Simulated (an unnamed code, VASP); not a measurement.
# Bi in VASP and in the unnamed code

The input INCAR:

```
PREC     = Accurate       # precision mode
ENCUT    = 520            # plane-wave cutoff, eV
EDIFF    = 1E-6           # SCF threshold, eV
ISMEAR   = -1             # smearing method
SIGMA    = 0.03           # smearing width, eV
LREAL    = F              # projectors in reciprocal space
LASPH    = T              # aspherical terms in the spheres
NELM     = 60             # most SCF steps
ALGO     = Normal         # electronic algorithm
ISIF     = 2              # what is computed and relaxed
LWAVE    = F              # write WAVECAR
LCHARG   = F              # write CHGCAR
GGA      = PE             # functional
NBANDS   = 22             # bands
```

The input KPOINTS:

```
regular mesh
0
Gamma
  11 11 11
```

POSCAR

```
Bi
1.0
    2.1940049238      1.2189119810      3.9002202502
   -2.3519944330      1.2871019714      3.9684102405
   -0.0199404907     -2.6839439523      3.9933695093
Bi
2
Direct
    0.2338900000      0.2338900000      0.2338900000
    0.7661100000      0.7661100000      0.7661100000
```

Input for the unnamed code:

```yaml
crystal:
  lattice:
    - [2.1940049238, 1.218911981, 3.9002202502]
    - [-2.351994433, 1.2871019714, 3.9684102405]
    - [-0.0199404907, -2.6839439523, 3.9933695093]
  atoms:
    - { symbol: Bi, position: [0.23389, 0.23389, 0.23389] }
    - { symbol: Bi, position: [0.76611, 0.76611, 0.76611] }
kpoints:
  mp_grid: { grid: [11, 11, 11] }
  band_path:
    path:
      - [0.0, 0.0, 0.0]
      - [0.0, 0.0, -0.5]
      - [0.5, 0.5, 0.5]
      - [0.0, 0.0, 0.0]
      - [0.0, -0.5, 0.0]
      - [0.5, 0.0, 0.0]
      - [0.0, 0.0, 0.0]
      - [0.5, 0.0, 0.5]
      - [0.0, -0.5, -0.5]
    npoints: 5
scf:
  occupations: { method: fermi_dirac, width: 0.03 }
hamiltonian:
  xc: pbe
  pseudopotentials: { kind: all_electron, lapw: { basis_error: 0.00025 } }
output:
  forces: true
  stress: true
  eigenvalues: true
```

Change from the starting cell: equal xy, yz and zx shear strains of -3 %.

Alike in both runs: task single point; functional PBE; k mesh 11 × 11 × 11; occupations fermi-dirac, width 0.03 eV; no spin polarisation.

|  | VASP | unnamed code |
| --- | --- | --- |
| version | VASP 6.6.1 | unnamed code |
| potentials or method | VASP PAW PBE potentials, release 64 (Bi_d), cutoff 520 eV | all-electron LAPW, scalar-relativistic |

```csv
,VASP,unnamed code,unnamed code less VASP
pressure (GPa),1.8,1.9,+0.07
"traceless stress, the component that is largest in VASP (GPa)",1.43,1.43,+0.004
rms of the force components (eV/Å),0.164,0.161,-0.0031
```

Atom by atom the forces differ by 0.004 eV/Å (rms over components). The unnamed code ran all-electron here, and VASP with PAW potentials.

Neither program's run includes spin-orbit coupling.

Time and hardware:

|  | VASP | unnamed code |
| --- | --- | --- |
| wall time | not given | 5.1 min |
| run on | 1 core | 1 thread |
| processor | Intel Xeon 6975P-C (Granite Rapids) | Intel Xeon Platinum 8488C (Sapphire Rapids) |
| launch command | `mpirun -np 1 vasp_std > vasp.out` | `dft run input.yaml --threads 1 --pin off --max-ram 3072MiB --backend cpu --events-out ev --progress --plain --runs-dir out` |

Each time is that of a single run on a host shared with other jobs, which can slow it. A run may also have computed things that aren't shown. The unnamed code was a development build. These times show the scale of the cost.
